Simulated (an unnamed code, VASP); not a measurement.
One calculation of Tl, two programs

File INCAR:

```
  PREC = Accurate
  ENCUT = 520
  EDIFF = 1E-7
  ISMEAR = 0
  SIGMA = 0.15
  LREAL = F
  LASPH = T
  NELM = 80
  ALGO = Fast
  ISIF = 2
  LWAVE = F
  LCHARG = F
  GGA = PE
  NBANDS = 20
```

The input KPOINTS:

```
regular mesh
0
Gamma
  18 18 10
```

The input POSCAR:

```
Tl
1.0
    3.4559983565      0.0000000000      0.0000000000
   -1.7279991783      2.9929823722      0.0000000000
    0.0000000000      0.0000000000      5.5250000000
Tl
2
Direct
    0.3333333333      0.6666666667      0.1957013575
    0.6666666667      0.3333333333      0.7500000000
```

Input for the unnamed code:

```yaml
crystal:
  lattice:
    - [3.4559983565, 0.0, 0.0]
    - [-1.7279991783, 2.9929823722, 0.0]
    - [0.0, 0.0, 5.525]
  atoms:
    - { symbol: Tl, position: [0.3333333333, 0.6666666667, 0.1957013575] }
    - { symbol: Tl, position: [0.6666666667, 0.3333333333, 0.75] }
basis:
  ecutwfc: 420
kpoints:
  mp_grid: { grid: [18, 18, 10] }
hamiltonian:
  xc: pbe
scf:
  occupations: { method: gaussian, width: 0.15 }
output:
  forces: true
  stress: true
  eigenvalues: true
```

Alike in both runs: task single point; functional PBE; k mesh 18 × 18 × 10; occupations gaussian, width 0.15 eV; no spin polarisation.

|  | VASP | unnamed code |
| --- | --- | --- |
| version | VASP 6.6.1 | unnamed code |
| potentials or method | VASP PAW PBE potentials, release 64 (Tl_d) | scalar-relativistic, plane waves, PAW |
| plane-wave cutoff (eV) | 520 | 420 |
| valence electrons in the cell | 26 | 26 |

```csv
,VASP,unnamed code,unnamed code less VASP
gap on the k mesh at the Fermi level (eV),none,none,-
pressure (GPa),4.5,4.6,+0.06
"traceless stress, the component that is largest in VASP (GPa)",0.49,0.50,+0.001
rms of the force components (eV/Å),0.584,0.583,-0.0008
```

Atom by atom the forces differ by 0.001 eV/Å (rms over components). A gap of «none» marks a metal or a gap that the smearing closes.

Neither program's run includes spin-orbit coupling.

Time and hardware:

|  | unnamed code | VASP |
| --- | --- | --- |
| wall time | 17 s | not given |
| run on | 1 thread | 1 core |
| processor | Arm Neoverse V1 | Intel Xeon 8259CL |
| launch command | `dft run input.yaml --threads 1 --pin off --max-ram 2560MiB --backend cpu --events-out ev --progress --plain --runs-dir out` | `mpirun -np 1 vasp_std > vasp.out` |

Each run was timed once on a host shared with other jobs, which can slow it. A run may also have computed things that aren't shown. The unnamed code was a development build. These times show the scale of the cost.
